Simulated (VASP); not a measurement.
# Sc (Fd-3m) in VASP: a series of runs

Runs on Sc. Level: PBE. Tasks: single point.

All numbers are computed with VASP 6.6.1; they aren't measurements. Logs are shortened: lines on timing, memory, paths and dates and some standing lists are left out, and cuts for length are marked.

**1. The cell of the first run**

It takes space group Fd-3m (No. 227, cubic). The conventional cell has a = 6.373 Å, b = 6.373 Å, c = 6.373 Å, α = 90.00°, β = 90.00°, γ = 90.00°. Sc (site symmetry -43m) has 4 Sc at 2.76 Å within 3.6 Å.

This isn't the form of Sc at room conditions, which is hcp.

**2. Single point, PBE**

Contents of INCAR:

```
PREC = Accurate ; ENCUT = 520
EDIFF = 1E-6 ; ISMEAR = -1
SIGMA = 0.06122561905347299 ; LREAL = False
LASPH = True ; NELM = 80
ALGO = Fast ; ISIF = 2
LWAVE = False ; LCHARG = False
GGA = PE ; NBANDS = 18
```

Contents of KPOINTS:

```
regular mesh
0
Gamma
  29 29 29
```

Contents of POSCAR:

```
Sc
1.0
    0.0000000000      3.1865289564      3.1865289564
    3.1865289564      0.0000000000      3.1865289564
    3.1865289564      3.1865289564      0.0000000000
Sc
2
Direct
    0.0000000000      0.0000000000      0.0000000000
    0.2500000000      0.2500000000      0.2500000000
```

Potentials or basis: VASP PAW PBE potentials, release 64 (Sc_sv).

Command:

```console
> cat potpaw_PBE.64/Sc_sv/POTCAR > POTCAR
> mpirun -np 1 vasp_std > vasp.out
```

OUTCAR:

```text
PREC = Accurate
   ENCUT = 520
   EDIFF = 1E-6
   ISMEAR = -1
   LREAL = False
   LASPH = True
   NELM = 80
   ISIF = 2
   GGA = PE

 ion  position               nearest neighbor table
   1  0.000  0.000  0.000-   2 2.76   2 2.76   2 2.76   2 2.76
   2  0.250  0.250  0.250-   1 2.76   1 2.76   1 2.76   1 2.76

  LATTYP: Found a face centered cubic cell.
 ALAT       =     6.3730579128

  Lattice vectors:

 A1 = (   0.0000000000,   3.1865289564,   3.1865289564)
 A2 = (   3.1865289564,   0.0000000000,   3.1865289564)
 A3 = (   3.1865289564,   3.1865289564,   0.0000000000)

Analysis of symmetry for initial positions (statically):
=====================================================================
 Subroutine PRICEL returns:
 Original cell was already a primitive cell.

 Routine SETGRP: Setting up the symmetry group for a
 face centered cubic supercell.

 Subroutine GETGRP returns: Found 48 space group operations
 (whereof 24 operations were pure point group operations)
 out of a pool of 48 trial point group operations.

The static configuration has the point symmetry T_d .
 The point group associated with its full space group is O_h .

Analysis of symmetry for dynamics (positions and initial velocities):
=====================================================================
 Subroutine PRICEL returns:
 Original cell was already a primitive cell.

 Routine SETGRP: Setting up the symmetry group for a
 face centered cubic supercell.

 Subroutine GETGRP returns: Found 48 space group operations
 (whereof 24 operations were pure point group operations)
 out of a pool of 48 trial point group operations.

The dynamic configuration has the point symmetry T_d .
 The point group associated with its full space group is O_h .

 Subroutine INISYM returns: Found 48 space group operations
 (whereof 24 operations are pure point group operations),
 and found     1 'primitive' translations

----------------------------------------------------------------------------------------

                                     Primitive cell

  volume of cell :      64.7118

  direct lattice vectors                    reciprocal lattice vectors
     0.000000000  3.186528956  3.186528956    -0.156910547  0.156910547  0.156910547
     3.186528956  0.000000000  3.186528956     0.156910547 -0.156910547  0.156910547
     3.186528956  3.186528956  0.000000000     0.156910547  0.156910547 -0.156910547

[... 81 lines left out ...]
   ENCUT  =  520.0 eV  38.22 Ry    6.18 a.u.   8.38  8.38  8.38*2*pi/ulx,y,z
   NELM   =     80;   NELMIN=  2; NELMDL= -5     # of ELM steps
   EDIFF  = 0.1E-05   stopping-criterion for ELM
   LREAL  =      F    real-space projection
   EDIFFG = 0.1E-04   stopping-criterion for IOM
   NSW    =      0    number of steps for IOM
   IBRION =     -1    ionic relax: 0-MD 1-quasi-New 2-CG
   NFREE  =      0    steps in history (QN), initial steepest desc. (CG)
   ISIF   =      2    stress and relaxation
   ISYM   =      2    0-nonsym 1-usesym 2-fastsym
   POTIM  = 0.5000    time-step for ionic-motion
   TEBEG  =    0.0;   TEEND  =   0.0 temperature during run
   PSTRESS=    0.0 pullay stress
   NELECT =      22.0000    total number of electrons
   NUPDOWN=      -1.0000    fix difference up-down
   EMIN   =  10.00;   EMAX   =-10.00  energy-range for DOS
   EFERMI =   0.00;   METHOD = LEGACY
   ISMEAR =    -1;   SIGMA  =   0.06  broadening in eV -4-tet -1-fermi 0-gaus
   EFERMI_NEDOS =   21; number of points for ismear=-14 and -15
   IALGO  =     68    algorithm
   IMIX   =      4    mixing-type and parameters
     AMIX     =   0.40;   BMIX     =  1.00
     AMIX_MAG =   1.60;   BMIX_MAG =  1.00
  volume/ion in A,a.u.               =      32.36       218.35
  Fermi-wavevector in a.u.,A,eV,Ry     =   1.142583  2.159169 17.762358  1.305497
  Thomas-Fermi vector in A             =   2.279281
   LORBIT       =      0    0 simple, 1 ext, 2 COOP (PROOUT), +10 PAW based schemes
   GGA     = PE    functional components
   LHFCALC =     F    Hartree Fock is set to
   AEXX    =    0.0000 exact exchange contribution
   IVDW    =     0    specifies the selected vdW correction
   LEPSILON=     F    determine dielectric tensor
   LRPA    =     F    only Hartree local field effects (RPA)
 non-spin polarized calculation
 RMM-DIIS sequential band-by-band and
  energy-cutoff  :      520.00
  volume of cell :       64.71
 maximum number of plane-waves:      1807
 NGX is ok and might be reduce to    36

 number of electron      22.0000003 magnetization

 Free energy of the ion-electron system (eV)
  ---------------------------------------------------
  ext. energy  EPLUGINS =         0.00000000
  ---------------------------------------------------
  free energy    TOTEN  =        -8.54275905 eV

  energy without entropy =       -8.48463321  energy(sigma->0) =       -8.51369613

 E-fermi :   2.0456     XC(G=0):  -8.6306

 val. band max:        2.0449001564   @ k =  -0.4483   0.4483   0.0345
 cond. band min:       2.0462972152   @ k =  -0.4138   0.4483   0.0690
 fundamental gap:      0.0013970588
 Fermi energy:         2.0455531615

 k-point     1 :       0.0000    0.0000    0.0000
  band No.  band energies     occupation
      1     -47.8377      2.00000
      2     -47.5711      2.00000
      3     -26.6256      2.00000
      4     -26.6256      2.00000
      5     -26.6256      2.00000
      6     -26.1657      2.00000
[... 481 lines left out ...]
      5     -26.6206      2.00000
      6     -26.1776      2.00000
[... 10 lines left out ...]
     17       3.9855      0.00000
     18       5.5073      0.00000

 [... further k-points ...]

------------------------ aborting loop because EDIFF is reached ----------------------------------------

  FORCE on cell =-STRESS in cart. coord.  units (eV):
  Direction    XX          YY          ZZ          XY          YZ          ZX
  --------------------------------------------------------------------------------------
  -------------------------------------------------------------------------------------
  Total        0.2691201      0.2691201      0.2691201     -0.0000000      0.0000000     -0.0000000
  in kB        6.6630507      6.6630507      6.6630507     -0.0000000      0.0000000     -0.0000000
  external PRESSURE =       6.6630507 kB  Pullay stress =       0.0000000 kB

 VOLUME and BASIS-vectors are now :
 -----------------------------------------------------------------------------
  energy-cutoff  :      520.00
  volume of cell :       64.71
      direct lattice vectors                 reciprocal lattice vectors
     0.000000000  3.186528956  3.186528956    -0.156910547  0.156910547  0.156910547
     3.186528956  0.000000000  3.186528956     0.156910547 -0.156910547  0.156910547
     3.186528956  3.186528956  0.000000000     0.156910547  0.156910547 -0.156910547

 POSITION                                       TOTAL-FORCE (eV/Angst)
 -----------------------------------------------------------------------------------
      0.00000      0.00000      0.00000         0.000000      0.000000      0.000000
      1.59326      1.59326      1.59326        -0.000000     -0.000000     -0.000000
 -----------------------------------------------------------------------------------
    total drift:                                0.000000      0.000000      0.000000

  FREE ENERGIE OF THE ION-ELECTRON SYSTEM (eV)
  ---------------------------------------------------
  free  energy   TOTEN  =        -8.5427590528 eV

  energy  without entropy=       -8.4846332113  energy(sigma->0) =       -8.51369613
```

OSZICAR:

```text
N       E                     dE             d eps       ncg     rms          rms(c)
DAV:   1     0.303901593218E+03    0.30390E+03   -0.10161E+04 24584   0.121E+03
DAV:   2     0.627074627773E+01   -0.29763E+03   -0.29269E+03 28840   0.525E+02
DAV:   3    -0.917649094460E+01   -0.15447E+02   -0.14906E+02 38876   0.136E+02
DAV:   4    -0.960106895336E+01   -0.42458E+00   -0.42002E+00 36276   0.227E+01
DAV:   5    -0.961080894499E+01   -0.97400E-02   -0.97250E-02 41162   0.333E+00    0.613E+00
RMM:   6    -0.846707241823E+01    0.11437E+01   -0.18314E+00 25881   0.161E+01    0.151E+00
RMM:   7    -0.856642100538E+01   -0.99349E-01   -0.26507E+00 32303   0.879E+00    0.119E+00
RMM:   8    -0.853030468599E+01    0.36116E-01   -0.17970E-01 28529   0.430E+00    0.588E-01
RMM:   9    -0.853958173211E+01   -0.92770E-02   -0.11132E-01 32249   0.157E+00    0.127E-01
RMM:  10    -0.854196000926E+01   -0.23783E-02   -0.29263E-02 37311   0.759E-01    0.588E-02
RMM:  11    -0.854249951737E+01   -0.53951E-03   -0.63011E-03 37853   0.399E-01    0.491E-02
RMM:  12    -0.854267236485E+01   -0.17285E-03   -0.24421E-03 38288   0.205E-01    0.115E-02
RMM:  13    -0.854273350058E+01   -0.61136E-04   -0.66478E-04 37435   0.967E-02    0.645E-03
RMM:  14    -0.854275266804E+01   -0.19167E-04   -0.19695E-04 34515   0.574E-02    0.683E-03
RMM:  15    -0.854275573051E+01   -0.30625E-05   -0.55047E-05 30029   0.360E-02    0.291E-03
RMM:  16    -0.854275893893E+01   -0.32084E-05   -0.27048E-05 30431   0.198E-02    0.233E-03
RMM:  17    -0.854275905285E+01   -0.11391E-06   -0.64489E-06 26261   0.177E-02
   1 F= -.85427591E+01 E0= -.85136961E+01  d E =-.581258E-01
```

It took 15 min on 1 thread of Intel Xeon 8259CL, shared host; peak memory 0.74 GiB.

What came out:

| Property | Result |
| --- | --- |
| Free energy | -8.5428 eV |
| Pressure | 0.7 GPa |
| Band gap on the k mesh | zero (bands 11 and 12 overlap by 0.65 eV) |

**3. Single point, PBE**

This run uses another cell than the first one, of 33.04 Å³/atom.

Contents of INCAR:

```
  PREC = Accurate
  ENCUT = 520
  EDIFF = 1E-6
  ISMEAR = -1
  SIGMA = 0.06122561905347299
  LREAL = F
  LASPH = T
  NELM = 100
  ALGO = Fast
  ISIF = 2
  LWAVE = F
  LCHARG = F
  GGA = PE
  NBANDS = 18
```

KPOINTS is that of step 2.

Contents of POSCAR:

```
Sc
1.0
    0.0000000000      3.2089700406      3.2089700406
    3.2089700406      0.0000000000      3.2089700406
    3.2089700406      3.2089700406      0.0000000000
Sc
2
Direct
    0.0000000000      0.0000000000      0.0000000000
    0.2500000000      0.2500000000      0.2500000000
```

Potentials or basis: VASP PAW PBE potentials, release 64 (Sc_sv).

Command:

```console
> cat potpaw_PBE.64/Sc_sv/POTCAR > POTCAR
> mpirun -np 1 vasp_std > vasp.out
```

Run time: 16 min. Hardware: 1 thread of Intel Xeon 8259CL, shared host; peak memory 0.74 GiB.

It converged, with:

| Item | Value |
| --- | --- |
| Free energy | -8.5478 eV |
| Pressure | 0.4 GPa |
| Band gap on the k mesh | zero (bands 11 and 12 overlap by 0.62 eV) |

Levels at points of the mesh, in eV from the Fermi level:
```csv
k point,band 9,band 10,band 11,band 12,band 13,band 14
"(0.00, 0.00, 0.00)",-4.12,-0.01,-0.01,0.24,0.24,0.24
```
